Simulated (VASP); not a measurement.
Input of a VASP 6.6.1 run:

Contents of INCAR:

```
PREC = Accurate ; ENCUT = 690
EDIFF = 1E-7 ; ISMEAR = 0
SIGMA = 0.1 ; LREAL = F
LASPH = T ; NELM = 300
ALGO = All ; ISIF = 3
LWAVE = F ; LCHARG = F
GGA = PE ; IBRION = 2
NSW = 90 ; EDIFFG = -0.04
GGA_COMPAT = F ; NELMIN = 4
LMAXMIX = 6 ; ISEARCH = 1
KPAR = 4
```

Contents of KPOINTS:

```
regular mesh
0
Gamma
  6 6 4
```

POSCAR

```
ErCl
1.0
    3.6907690100      0.0000000000      0.0000000000
    0.0000000000      3.6907690100      0.0000000000
    0.0000000000      0.0000000000      4.0969590800
Er Cl
1 1
Direct
    0.5000000000      0.5000000000      0.5000000000
    0.0000000000      0.0000000000      0.0000000000
```

Potentials or basis: VASP PAW PBE potentials, release 64 (Er, Cl).

Command:

```sh
$ cat potpaw_PBE.64/Er/POTCAR potpaw_PBE.64/Cl/POTCAR > POTCAR
$ mpirun -np 4 vasp_std > vasp.out
```

Question: Predict the band gap on the k mesh.

Answer: Zero (an odd number of electrons rules out a gap without spin polarisation).

Question: What does it give for the relaxed cell?

Answer: a = 3.385 Å, b = 3.385 Å, c = 3.951 Å, α = 90.00°, β = 90.00°, γ = 90.00°.

Question: What does it give for the relaxed volume?

Answer: 22.63 Å³/atom.

Final structure:
```
CELL_PARAMETERS angstrom
3.38490 0.00000 0.00000
0.00000 3.38490 0.00000
0.00000 0.00000 3.95067
ATOMIC_POSITIONS crystal
Er 0.50000 0.50000 0.50000
Cl 0.00000 0.00000 0.00000
```

Caveat: the k points lie up to 0.40 Å⁻¹ apart in the final cell, too coarse for converged energies and pressures of a metal; the volume moved by over 15 % at a fixed basis, so the end points are rough; spin-orbit coupling is left out, which moves the levels of the heavy elements; an odd number of electrons without spin polarisation forces a metal; a magnetic or distorted state may lie lower; the run has no spin polarisation; semilocal functionals describe open f shells poorly, which spoils levels, moments and volumes. With open d or f shells a metallic result of PBE can be an artefact of self-interaction; +U or a hybrid may open a gap.

Cost: the PBE cell relaxation behind this (2 atoms in its input) needed 28 min of wall time on 4 MPI ranks of AMD EPYC 7R43 (Zen 3). The host was shared, so the time is rough.
